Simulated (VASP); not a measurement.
# Ga2As3 (P4/mmm) in VASP: single point with PBE

Aim: the single point of Ga2As3 with PBE.

Program: VASP 6.6.1. These are calculated values, not measurements. Logs are shortened: lines on timing, memory, paths and dates and some standing lists are left out, and cuts for length are marked.

## Step 1: The cell of the first run

Symmetry: P4/mmm, No. 123, tetragonal system. Conventional cell: a = 5.007 Å, b = 5.007 Å, c = 5.081 Å, α = 90.00°, β = 90.00°, γ = 90.00°. Within 3.3 Å of Ga (site symmetry mmm) lie 4 As at 2.50 to 2.54 Å. As (site symmetry 4/mmm) has 4 Ga at 2.50 Å within 3.3 Å. As (site symmetry mmm) has 2 Ga at 2.54 Å within 3.4 Å.

The cell was generated, and may not be a known phase.

## Step 2: Single point, PBE

The input, INCAR:

```
SYSTEM = Ga2As3
ALGO = Normal
EDIFF = 1E-6
ENCUT = 500
GGA = PE
GGA_COMPAT = .False.
ISIF = 2
ISMEAR = 0
LASPH = .True.
LCHARG = .False.
LREAL = .False.
LWAVE = .False.
NBANDS = 28
NELM = 120
PREC = Accurate
SIGMA = 0.2
```

The input, KPOINTS:

```
k-points
0
Gamma
  3 3 4
  0 0 0
```

The input, POSCAR:

```
Ga2As3
1.0
    5.0071897259      0.0000000000      0.0000000000
    0.0000000000      5.0071897259      0.0000000000
    0.0000000000      0.0000000000      5.0813446125
Ga As
2 3
Direct
    0.0000000000      0.5000000000      0.5000000000
    0.5000000000      0.0000000000      0.5000000000
    0.0000000000      0.0000000000      0.5000000000
    0.0000000000      0.5000000000      0.0000000000
    0.5000000000      0.0000000000      0.0000000000
```

Potentials or basis: VASP PAW PBE potentials, release 64 (Ga_d, As).

Launch:

```sh
> cat potpaw_PBE.64/Ga_d/POTCAR potpaw_PBE.64/As/POTCAR > POTCAR
> mpirun -np 1 vasp_std > vasp.out
```

OUTCAR:

```text
SYSTEM = Ga2As3
   EDIFF = 1E-6
   ENCUT = 500
   GGA = PE
   ISIF = 2
   ISMEAR = 0
   LASPH = .True.
   LREAL = .False.
   NELM = 120
   PREC = Accurate

 ion  position               nearest neighbor table
   1  0.000  0.500  0.500-   3 2.50   3 2.50   4 2.54   4 2.54
   2  0.500  0.000  0.500-   3 2.50   3 2.50   5 2.54   5 2.54
   3  0.000  0.000  0.500-   1 2.50   2 2.50   1 2.50   2 2.50
   4  0.000  0.500  0.000-   1 2.54   1 2.54
   5  0.500  0.000  0.000-   2 2.54   2 2.54

  LATTYP: Found a simple tetragonal cell.
 ALAT       =     5.0071897259
 C/A-ratio  =     1.0148096818

  Lattice vectors:

 A1 = (   5.0071897259,   0.0000000000,   0.0000000000)
 A2 = (   0.0000000000,   5.0071897259,   0.0000000000)
 A3 = (   0.0000000000,   0.0000000000,   5.0813446125)

Analysis of symmetry for initial positions (statically):
=====================================================================
 Subroutine PRICEL returns:
 Original cell was already a primitive cell.

 Routine SETGRP: Setting up the symmetry group for a
 simple tetragonal supercell.

 Subroutine GETGRP returns: Found 16 space group operations
 (whereof 16 operations were pure point group operations)
 out of a pool of 16 trial point group operations.

The static configuration has the point symmetry D_4h.

Analysis of symmetry for dynamics (positions and initial velocities):
=====================================================================
 Subroutine PRICEL returns:
 Original cell was already a primitive cell.

 Routine SETGRP: Setting up the symmetry group for a
 simple tetragonal supercell.

 Subroutine GETGRP returns: Found 16 space group operations
 (whereof 16 operations were pure point group operations)
 out of a pool of 16 trial point group operations.

The dynamic configuration has the point symmetry D_4h.

 Subroutine INISYM returns: Found 16 space group operations
 (whereof 16 operations are pure point group operations),
 and found     1 'primitive' translations

----------------------------------------------------------------------------------------

                                     Primitive cell

  volume of cell :     127.3992

  direct lattice vectors                    reciprocal lattice vectors
     5.007189726  0.000000000  0.000000000     0.199712824  0.000000000  0.000000000
     0.000000000  5.007189726  0.000000000     0.000000000  0.199712824  0.000000000
     0.000000000  0.000000000  5.081344612     0.000000000  0.000000000  0.196798304

  length of vectors
     5.007189726  5.007189726  5.081344612     0.199712824  0.199712824  0.196798304

  position of ions in fractional coordinates (direct lattice)
     0.000000000  0.500000000  0.500000000
     0.500000000  0.000000000  0.500000000
     0.000000000  0.000000000  0.500000000
     0.000000000  0.500000000  0.000000000
     0.500000000  0.000000000  0.000000000

  ion indices of the primitive-cell ions
   primitive index   ion index
                 1           1
                 2           2
                 3           3
                 4           4
                 5           5

----------------------------------------------------------------------------------------

 KPOINTS: k-points

Automatic generation of k-mesh.
 Grid dimensions read from file:
 generate k-points for:    3    3    4

 Generating k-lattice:

  Cartesian coordinates                     Fractional coordinates (reciprocal lattice)
     0.066570941  0.000000000  0.000000000     0.333333333  0.000000000  0.000000000
     0.000000000  0.066570941  0.000000000     0.000000000  0.333333333  0.000000000
     0.000000000  0.000000000  0.049199576     0.000000000  0.000000000  0.250000000

  Length of vectors
     0.066570941  0.066570941  0.049199576

  Shift w.r.t. Gamma in fractional coordinates (k-lattice)
     0.000000000  0.000000000  0.000000000

 Subroutine IBZKPT returns following result:
 ===========================================

 Found      9 irreducible k-points:

 Following reciprocal coordinates:
            Coordinates               Weight
  0.000000  0.000000  0.000000      1.000000
  0.333333  0.000000  0.000000      4.000000
  0.333333  0.333333  0.000000      4.000000
  0.000000  0.000000  0.250000      2.000000
  0.333333  0.000000  0.250000      8.000000
  0.333333  0.333333  0.250000      8.000000
  0.000000  0.000000  0.500000      1.000000
  0.333333  0.000000  0.500000      4.000000
  0.333333  0.333333  0.500000      4.000000
   k-points           NKPTS =      9   k-points in BZ     NKDIM =      9   number of bands    NBANDS=     28
   number of dos      NEDOS =    301   number of ions     NIONS =      5
   total plane-waves  NPLWV =  64000
   dimension x,y,z NGX =    40 NGY =   40 NGZ =   40
   dimension x,y,z NGXF=    80 NGYF=   80 NGZF=   80
   ions per type =               2   3
   NGX,Y,Z   is equivalent  to a cutoff of  13.28, 13.28, 13.09 a.u.
   NGXF,Y,Z  is equivalent  to a cutoff of  26.56, 26.56, 26.17 a.u.
 SYSTEM =  Ga2As3
   PREC   = accura    normal or accurate (medium, high low for compatibility)
   ISTART =      0    job   : 0-new  1-cont  2-samecut
   ICHARG =      2    charge: 1-file 2-atom 10-const
   ISPIN  =      1    spin polarized calculation?
   LNONCOLLINEAR =      F non collinear calculations
   LSORBIT =      F    spin-orbit coupling
   LASPH  =      T    aspherical Exc in radial PAW
   ENCUT  =  500.0 eV  36.75 Ry    6.06 a.u.   9.13  9.13  9.26*2*pi/ulx,y,z
   NELM   =    120;   NELMIN=  2; NELMDL= -5     # of ELM steps
   EDIFF  = 0.1E-05   stopping-criterion for ELM
   LREAL  =      F    real-space projection
   EDIFFG = 0.1E-04   stopping-criterion for IOM
   NSW    =      0    number of steps for IOM
   IBRION =     -1    ionic relax: 0-MD 1-quasi-New 2-CG
   NFREE  =      0    steps in history (QN), initial steepest desc. (CG)
   ISIF   =      2    stress and relaxation
   ISYM   =      2    0-nonsym 1-usesym 2-fastsym
   POTIM  = 0.5000    time-step for ionic-motion
   TEBEG  =    0.0;   TEEND  =   0.0 temperature during run
   PSTRESS=    0.0 pullay stress
   NELECT =      41.0000    total number of electrons
   NUPDOWN=      -1.0000    fix difference up-down
   EMIN   =  10.00;   EMAX   =-10.00  energy-range for DOS
   EFERMI =   0.00;   METHOD = LEGACY
   ISMEAR =     0;   SIGMA  =   0.20  broadening in eV -4-tet -1-fermi 0-gaus
   EFERMI_NEDOS =   21; number of points for ismear=-14 and -15
   IALGO  =     38    algorithm
   IMIX   =      4    mixing-type and parameters
     AMIX     =   0.40;   BMIX     =  1.00
     AMIX_MAG =   1.60;   BMIX_MAG =  1.00
  volume/ion in A,a.u.               =      25.48       171.95
  Fermi-wavevector in a.u.,A,eV,Ry     =   1.121882  2.120050 17.124556  1.258619
  Thomas-Fermi vector in A             =   2.258538
   LORBIT       =      0    0 simple, 1 ext, 2 COOP (PROOUT), +10 PAW based schemes
   GGA     = PE    functional components
   LHFCALC =     F    Hartree Fock is set to
   AEXX    =    0.0000 exact exchange contribution
   IVDW    =     0    specifies the selected vdW correction
   LEPSILON=     F    determine dielectric tensor
   LRPA    =     F    only Hartree local field effects (RPA)
 non-spin polarized calculation
 Gauss-broadening in eV      SIGMA  =   0.20
  energy-cutoff  :      500.00
  volume of cell :      127.40
 maximum number of plane-waves:      3245
 NGX is ok and might be reduce to    40

 number of electron      41.0000030 magnetization

 Free energy of the ion-electron system (eV)
  ---------------------------------------------------
  ext. energy  EPLUGINS =         0.00000000
  ---------------------------------------------------
  free energy    TOTEN  =       -16.85934085 eV

  energy without entropy =      -16.79138966  energy(sigma->0) =      -16.82536525

 E-fermi :   3.2328     XC(G=0):  -9.2406

 val. band max:        3.1633853833   @ k =   0.3333   0.0000   0.2500
 cond. band min:       3.3121643433   @ k =   0.3333   0.0000   0.5000
 fundamental gap:      0.1487789600
 Fermi energy:         3.2327856568

 k-point     1 :       0.0000    0.0000    0.0000
  band No.  band energies     occupation
      1     -12.1528      2.00000
      2     -11.9965      2.00000
      3     -11.9668      2.00000
      4     -11.9617      2.00000
      5     -11.9237      2.00000
      6     -11.8925      2.00000
[... 20 lines left out ...]
     27       7.7436      0.00000
     28       8.4776      0.00000

 k-point     2 :       0.3333    0.0000    0.0000
  band No.  band energies     occupation
      1     -12.0779      2.00000
      2     -11.9869      2.00000
      3     -11.9705      2.00000
      4     -11.9535      2.00000
      5     -11.9453      2.00000
      6     -11.8979      2.00000
[... 20 lines left out ...]
     27       8.9523      0.00000
     28       9.5348      0.00000

 k-point     3 :       0.3333    0.3333    0.0000
  band No.  band energies     occupation
      1     -12.0267      2.00000
      2     -11.9848      2.00000
      3     -11.9753      2.00000
      4     -11.9713      2.00000
      5     -11.9290      2.00000
      6     -11.9039      2.00000
[... 20 lines left out ...]
     27       9.1042      0.00000
     28       9.7079      0.00000

 k-point     4 :       0.0000    0.0000    0.2500
  band No.  band energies     occupation
      1     -12.1524      2.00000
      2     -11.9776      2.00000
      3     -11.9667      2.00000
      4     -11.9506      2.00000
      5     -11.9172      2.00000
      6     -11.8940      2.00000
[... 20 lines left out ...]
     27       8.0805      0.00000
     28       8.9420      0.00000

 k-point     5 :       0.3333    0.0000    0.2500
  band No.  band energies     occupation
      1     -12.0774      2.00000
      2     -11.9692      2.00000
      3     -11.9628      2.00000
      4     -11.9453      2.00000
      5     -11.9424      2.00000
      6     -11.8978      2.00000
[... 20 lines left out ...]
     27       9.5219      0.00000
     28       9.8728      0.00000

 k-point     6 :       0.3333    0.3333    0.2500
  band No.  band energies     occupation
      1     -12.0260      2.00000
      2     -11.9719      2.00000
      3     -11.9699      2.00000
      4     -11.9590      2.00000
      5     -11.9257      2.00000
      6     -11.9012      2.00000
[... 20 lines left out ...]
     27       9.3588      0.00000
     28       9.8011      0.00000

 k-point     7 :       0.0000    0.0000    0.5000
  band No.  band energies     occupation
      1     -12.1520      2.00000
      2     -11.9667      2.00000
      3     -11.9592      2.00000
      4     -11.9438      2.00000
      5     -11.9061      2.00000
      6     -11.8954      2.00000
[... 20 lines left out ...]
     27       6.9649      0.00000
     28       8.4447      0.00000

 k-point     8 :       0.3333    0.0000    0.5000
  band No.  band energies     occupation
      1     -12.0770      2.00000
      2     -11.9621      2.00000
      3     -11.9500      2.00000
      4     -11.9453      2.00000
      5     -11.9260      2.00000
      6     -11.8978      2.00000
[... 20 lines left out ...]
     27       7.3112      0.00000
     28       7.9906      0.00000

 k-point     9 :       0.3333    0.3333    0.5000
  band No.  band energies     occupation
      1     -12.0255      2.00000
      2     -11.9718      2.00000
      3     -11.9575      2.00000
      4     -11.9452      2.00000
      5     -11.9196      2.00000
      6     -11.9029      2.00000
[... 20 lines left out ...]
     27       7.4868      0.00000
     28       7.6070      0.00000

------------------------ aborting loop because EDIFF is reached ----------------------------------------

  FORCE on cell =-STRESS in cart. coord.  units (eV):
  Direction    XX          YY          ZZ          XY          YZ          ZX
  --------------------------------------------------------------------------------------
  -------------------------------------------------------------------------------------
  Total        0.0449901      0.0449901     -0.0776967      0.0000000      0.0000000      0.0000000
  in kB        0.5657976      0.5657976     -0.9771169      0.0000000      0.0000000      0.0000000
  external PRESSURE =       0.0514928 kB  Pullay stress =       0.0000000 kB

 VOLUME and BASIS-vectors are now :
 -----------------------------------------------------------------------------
  energy-cutoff  :      500.00
  volume of cell :      127.40
      direct lattice vectors                 reciprocal lattice vectors
     5.007189726  0.000000000  0.000000000     0.199712824  0.000000000  0.000000000
     0.000000000  5.007189726  0.000000000     0.000000000  0.199712824  0.000000000
     0.000000000  0.000000000  5.081344612     0.000000000  0.000000000  0.196798304

 POSITION                                       TOTAL-FORCE (eV/Angst)
 -----------------------------------------------------------------------------------
      0.00000      2.50359      2.54067         0.000000      0.000000      0.000000
      2.50359      0.00000      2.54067         0.000000      0.000000      0.000000
      0.00000      0.00000      2.54067         0.000000      0.000000      0.000000
      0.00000      2.50359      0.00000         0.000000      0.000000      0.000000
      2.50359      0.00000      0.00000         0.000000      0.000000      0.000000
 -----------------------------------------------------------------------------------
    total drift:                               -0.000000     -0.000000     -0.000000

  FREE ENERGIE OF THE ION-ELECTRON SYSTEM (eV)
  ---------------------------------------------------
  free  energy   TOTEN  =       -16.8593408501 eV

  energy  without entropy=      -16.7913896583  energy(sigma->0) =      -16.82536525
```

It took 35 s on 1 thread of Intel Xeon 8481C, shared host; peak memory 0.24 GiB.

What came out:

- Free energy: -16.8593 eV
- Pressure: 0.0 GPa
- Band gap on the k mesh: zero (an odd number of electrons rules out a gap without spin polarisation)

Levels at points of the mesh, in eV from the Fermi level:
```
           k point  band 17  band 18  band 19  band 20  band 21  band 22  band 23  band 24
(0.00, 0.00, 0.00)    -2.98    -2.75    -2.58    -0.96    -0.96     0.76     0.95     0.95
(0.00, 0.00, 0.50)    -4.12    -1.96    -1.96    -1.26     1.25     1.25     2.07     2.76
```

Caveat: the k points lie up to 0.42 Å⁻¹ apart, too coarse for converged energies and pressures of a metal; an odd number of electrons without spin polarisation forces a metal; a magnetic or distorted state may lie lower.

The gap in the log of VASP goes by the Fermi energy; the results here count the filled bands.